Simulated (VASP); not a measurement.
# B17N18 (a cell with a defect) in VASP: notebook, part 2 of 2

VASP 6.6.1.

## 4. Single point, PBE

File INCAR:

```
SYSTEM = B17N18
ALGO = Normal
EDIFF = 1E-6
ENCUT = 520
GGA = PE
GGA_COMPAT = .FALSE.
ISIF = 2
ISMEAR = -1
LASPH = .TRUE.
LCHARG = .FALSE.
LREAL = Auto
LWAVE = .FALSE.
NBANDS = 94
NELECT = 144.0
NELM = 120
PREC = Accurate
SIGMA = 0.01
```

File KPOINTS:

```
k-points
0
G
  1 1 1
  0 0 0
```

File POSCAR:

```
B17N18
1.0
    7.4650312800      0.0000000000      0.0000000000
   -3.7325156400      6.4649067300      0.0000000000
    0.0000000000      0.0000000000      6.4954828800
B N
17 18
Direct
    0.1223823717      0.2204010142      0.2413815922
    0.2187056000      0.1079548444      0.7368289761
    0.1154721226      0.5562677313      0.2798115296
    0.2136957555      0.4387393536      0.7617675378
    0.1223844293      0.8990292115      0.2413009208
    0.2136926981      0.7721611786      0.7618628347
    0.5443734575      0.4392980624      0.6410528789
    0.5443753601      0.1022254500      0.6410935225
    0.4554425131      0.5630300872      0.2975472395
    0.4554331075      0.8895009998      0.2975838803
    0.5413609040      0.7692723511      0.7320936854
    0.7816642034      0.2143277634      0.3131938052
    0.8785460487      0.1064552094      0.7454020108
    0.7817112008      0.5644358306      0.3131596276
    0.8768177030      0.4370137294      0.7546244199
    0.7845848916      0.8908165640      0.2278638905
    0.8785336431      0.7692884380      0.7454717516
    0.1014018924      0.2161076808      0.7593938882
    0.2256426065      0.1113423643      0.2226185530
    0.1011600214      0.5491740482      0.7937964113
    0.2288954449      0.4456618046      0.2795045470
    0.1014026940      0.8824976505      0.7595630827
    0.2288767159      0.7802855031      0.2795316428
    0.4288552035      0.2130084868      0.6871467576
    0.5789400071      0.0845869899      0.3969256863
    0.4310454461      0.5482601912      0.7271987452
    0.5789723967      0.4914698901      0.3968484018
    0.4310455350      0.8799782019      0.7273309910
    0.5608390856      0.7789806118      0.2284216628
    0.7698457950      0.2177327622      0.7284882567
    0.8921798394      0.1144285650      0.2324620090
    0.7698571908      0.5493196033      0.7284325257
    0.8886004807      0.4428336122      0.3039113545
    0.7669828942      0.8820987275      0.7329667537
    0.8921640258      0.7747762202      0.2322894276
```

Run with:

```console
> cat potpaw_PBE.64/B/POTCAR potpaw_PBE.64/N/POTCAR > POTCAR
> mpirun -np 1 vasp_gam > vasp.out
```

Run time: 46 s. Hardware: 1 thread of Intel Xeon 8481C, shared host; peak memory 0.35 GiB.

The run converged. Its results:

| Quantity | Value |
| --- | --- |
| Free energy | -286.6338 eV |
| Largest force | 0.023 eV/Å |

Forces on the atoms (eV/Å):
```
B    0.010  0.020 -0.005
B    0.002 -0.002  0.007
B   -0.003 -0.005 -0.001
B    0.002 -0.006  0.008
B    0.020 -0.005 -0.002
B   -0.001  0.004  0.009
B    0.010  0.009 -0.014
B    0.009  0.006 -0.010
B   -0.006 -0.010 -0.004
B   -0.012  0.001 -0.003
B    0.005  0.005  0.007
B   -0.004  0.020 -0.001
B   -0.004 -0.007  0.005
B    0.008 -0.017 -0.005
B   -0.006 -0.008  0.008
B   -0.002  0.001 -0.014
B   -0.004  0.004  0.001
N    0.003  0.003  0.002
N    0.002  0.004 -0.003
N   -0.001 -0.001  0.001
N    0.002 -0.008  0.001
N    0.001  0.003 -0.003
N   -0.004  0.008  0.000
N   -0.008 -0.002  0.002
N   -0.006 -0.001  0.015
N    0.004 -0.004 -0.001
N   -0.001 -0.007  0.020
N    0.000  0.004 -0.005
N    0.001 -0.002 -0.009
N   -0.008 -0.003 -0.003
N    0.003  0.002 -0.007
N   -0.008 -0.006  0.001
N   -0.006 -0.005  0.004
N    0.001 -0.002  0.003
N    0.006  0.007 -0.003
```

Levels at points of the mesh, in eV from the Fermi level:
```
           k point  band 69  band 70  band 71  band 72  band 73  band 74  band 75  band 76
(0.00, 0.00, 0.00)    -1.63    -1.34    -1.15    -0.31     2.56     3.18     3.35     3.43
```

Caveat: the k points lie up to 0.97 Å⁻¹ apart, too coarse for converged energies, forces and pressures; the cell carries a net charge on a neutralising background, which shifts energy and pressure; the cell is charged against a uniform background, so pressure and absolute levels hang on convention.

## 5. Single point, PBE

File INCAR:

```
SYSTEM = B17N18
PREC = Accurate ; ENCUT = 520
EDIFF = 1E-6 ; ISMEAR = -1
SIGMA = 0.01 ; LREAL = Auto
LASPH = .TRUE. ; NELM = 120
ALGO = Normal ; ISIF = 2
LWAVE = .FALSE. ; LCHARG = .FALSE.
GGA = PE ; NBANDS = 94
NELECT = 144.0 ; GGA_COMPAT = .FALSE.
```

File KPOINTS:

```
Automatic mesh
0
G
  1 1 1
  0 0 0
```

File POSCAR:

```
B17N18
1.0
    7.4650312809      0.0000000000      0.0000000000
   -3.7325156404      6.4649067293      0.0000000000
    0.0000000000      0.0000000000      6.4954828800
B N
17 18
Direct
    0.1072402860      0.2148810181      0.2562026002
    0.2342798519      0.1237127877      0.7357200123
    0.1043684984      0.5425290313      0.2263325271
    0.2247604274      0.4567729646      0.7917962980
    0.1043750567      0.8797257567      0.2397739198
    0.2260570570      0.7859180095      0.7224781276
    0.4430532528      0.2199186423      0.2312692699
    0.5556231890      0.1237133453      0.7358580562
    0.4373760488      0.5455860438      0.1354112131
    0.4415264727      0.8797268070      0.2398209551
    0.5495620490      0.7830257785      0.8076688395
    0.7738230137      0.2148773369      0.2562199476
    0.8915189376      0.1168305047      0.7741781555
    0.7744317481      0.5455991983      0.1354112984
    0.8983088118      0.4567826109      0.7919389523
    0.7720953694      0.8780082640      0.2490385605
    0.8996757381      0.7830404234      0.8075748176
    0.1155255970      0.2302077100      0.7738040629
    0.2175753635      0.1025829163      0.2538901524
    0.1142201174      0.5621698619      0.7227880807
    0.2150574298      0.4322184202      0.2216272385
    0.1100340885      0.8935045909      0.7267993413
    0.2171656146      0.7681529736      0.2272798606
    0.4465811140      0.2269634102      0.7171132176
    0.5511768492      0.1026004336      0.2538998957
    0.4197819700      0.5802992067      0.8913050021
    0.5481149969      0.4300461941      0.1814711079
    0.4496761876      0.8935317384      0.7269869353
    0.5528188726      0.7710551559      0.2228675355
    0.7808917616      0.2302153857      0.7738267306
    0.8842547810      0.1023465416      0.2882001071
    0.8267846955      0.5803175911      0.8912621857
    0.8833376787      0.4321992324      0.2214664784
    0.7780571515      0.8899056407      0.7983696506
    0.8843945282      0.7710600320      0.2227740301
```

Run with:

```console
> cat potpaw_PBE.64/B/POTCAR potpaw_PBE.64/N/POTCAR > POTCAR
> mpirun -np 1 vasp_gam > vasp.out
```

Wall time 48 s (1 thread of Intel Xeon 8481C, shared host); peak memory 0.35 GiB.

The run converged. Its results:

```yaml
Free_energy: -286.6337 eV
Largest_force: 0.028 eV/Å
```

Forces on the atoms (eV/Å):
```
B    0.005 -0.002  0.011
B   -0.018  0.013 -0.001
B   -0.005  0.007  0.012
B    0.011 -0.012  0.011
B    0.007 -0.008  0.004
B    0.006  0.003 -0.028
B   -0.004 -0.001  0.000
B    0.019  0.017 -0.007
B   -0.009  0.010 -0.008
B   -0.005 -0.004  0.004
B    0.024  0.008 -0.004
B   -0.013  0.000  0.002
B   -0.005 -0.015 -0.002
B    0.000  0.007 -0.017
B   -0.011 -0.016 -0.008
B   -0.003 -0.007  0.005
B   -0.023  0.000 -0.001
N    0.009  0.004 -0.001
N    0.003  0.007  0.000
N   -0.002  0.004 -0.010
N    0.011  0.005 -0.007
N    0.003  0.008 -0.003
N   -0.001  0.002  0.002
N    0.000  0.009 -0.005
N    0.005  0.001  0.003
N    0.005 -0.019  0.013
N    0.004 -0.006  0.002
N   -0.007  0.003 -0.006
N    0.006 -0.011  0.001
N   -0.004  0.005  0.005
N    0.004  0.000  0.003
N   -0.013 -0.010  0.019
N   -0.001  0.006  0.004
N   -0.001  0.002  0.001
N    0.004 -0.010  0.006
```

Levels at points of the mesh, in eV from the Fermi level:
| k point | band 70 | band 71 | band 72 | band 73 | band 74 | band 75 |
| --- | --- | --- | --- | --- | --- | --- |
| (0.00, 0.00, 0.00) | -1.34 | -1.15 | -0.31 | 2.56 | 3.19 | 3.35 |

Caveat: the k points lie up to 0.97 Å⁻¹ apart, too coarse for converged energies, forces and pressures; the cell carries a net charge on a neutralising background, which shifts energy and pressure; the cell is charged against a uniform background, so pressure and absolute levels hang on convention.
